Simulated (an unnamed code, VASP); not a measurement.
## HfF5 in VASP and in the unnamed code

The input INCAR:

```
PREC     = Accurate       # precision mode
ENCUT    = 600            # plane-wave cutoff, eV
EDIFF    = 1E-6           # SCF threshold, eV
ISMEAR   = 0              # smearing method
SIGMA    = 0.1            # smearing width, eV
LREAL    = F              # projectors in reciprocal space
LASPH    = T              # aspherical terms in the spheres
NELM     = 80             # most SCF steps
ALGO     = Normal         # electronic algorithm
ISIF     = 3              # what is computed and relaxed
LWAVE    = F              # write WAVECAR
LCHARG   = F              # write CHGCAR
GGA      = PE             # functional
IBRION   = 2              # ionic algorithm
NSW      = 100            # ionic steps
EDIFFG   = -0.01          # ionic threshold
```

File KPOINTS:

```
Automatic mesh
0
Gamma
  12 12 10
```

The input POSCAR:

```
HfF5
1.0
    4.0553938813      0.0000000000      0.0000000000
   -2.0276969406      3.5120741236      0.0000000000
    0.0000000000      0.0000000000      4.3380009375
Hf F
1 5
Direct
    0.0000000000      0.0000000000      0.0000000000
    0.3333333333      0.6666666667      0.0000000000
    0.6666666667      0.3333333333      0.0000000000
    0.5000000000      0.0000000000      0.5000000000
    0.5000000000      0.5000000000      0.5000000000
    0.0000000000      0.5000000000      0.5000000000
```

Input for the unnamed code:

```yaml
crystal:
  lattice:
    - [4.0553938813, 0.0, 0.0]
    - [-2.0276969406, 3.5120741236, 0.0]
    - [0.0, 0.0, 4.3380009375]
  atoms:
    - { symbol: Hf, position: [0.0, 0.0, 0.0] }
    - { symbol: F, position: [0.3333333333, 0.6666666667, 0.0] }
    - { symbol: F, position: [0.6666666667, 0.3333333333, 0.0] }
    - { symbol: F, position: [0.5, 0.0, 0.5] }
    - { symbol: F, position: [0.5, 0.5, 0.5] }
    - { symbol: F, position: [0.0, 0.5, 0.5] }
basis:
  ecutwfc: 420
kpoints:
  mp_grid: { grid: [12, 12, 10] }
hamiltonian:
  xc: pbe
scf:
  occupations: { method: gaussian, width: 0.1 }
output:
  forces: true
  stress: true
  eigenvalues: true
relax:
  adjacent_minimum: "off"
  f_tol: 0.01
  max_steps: 80
  cell: { stress_tol: 0.05 }
```

Change from the starting cell: species swapped into the ScBe5 type (P6/mmm, No. 191).

Alike in both runs: task relaxation of cell and atoms; functional PBE; k mesh 12 × 12 × 10; occupations gaussian, width 0.1 eV; no spin polarisation.

```csv
,VASP,unnamed code
version,VASP 6.6.1,unnamed code
potentials or method,"VASP PAW PBE potentials, release 64 (Hf_pv, F)","scalar-relativistic, plane waves, PAW"
plane-wave cutoff (eV),600,420
valence electrons in the cell,45,61
```

```csv
,VASP,unnamed code,unnamed code less VASP
"gap on the k mesh at the Fermi level, each at its own relaxed structure (eV)",none,none,-
relaxed volume (Å³/atom),10.20,10.31,+0.114
relaxed length of the cell vector where the two differ most in proportion (Å),4.038,4.056,+0.0176
```

A gap of «none» marks a metal or a gap that the smearing closes. VASP's potentials hold 45 valence electrons a cell and the unnamed code's 61, so a difference there can come from the potentials and not from the codes.

Spin-orbit coupling is off throughout.

How long it took:

|  | VASP | unnamed code |
| --- | --- | --- |
| wall time | not given | 51 s |
| run on | 1 core | 1 thread |
| processor | Intel Xeon 6975P-C (Granite Rapids) | Intel Xeon Platinum 8259CL (Skylake/Cascade Lake) |
| launch command | `mpirun -np 1 vasp_std > vasp.out` | `dft run input.yaml --threads 1 --pin off --max-ram 2560MiB --backend cpu --events-out ev --progress --plain --runs-dir out` |

Each time is that of a single run on a host shared with other jobs, which can slow it. The unnamed code's time covers its whole relaxation, of 4 steps. The unnamed code was a development build. These times show the scale of the cost.
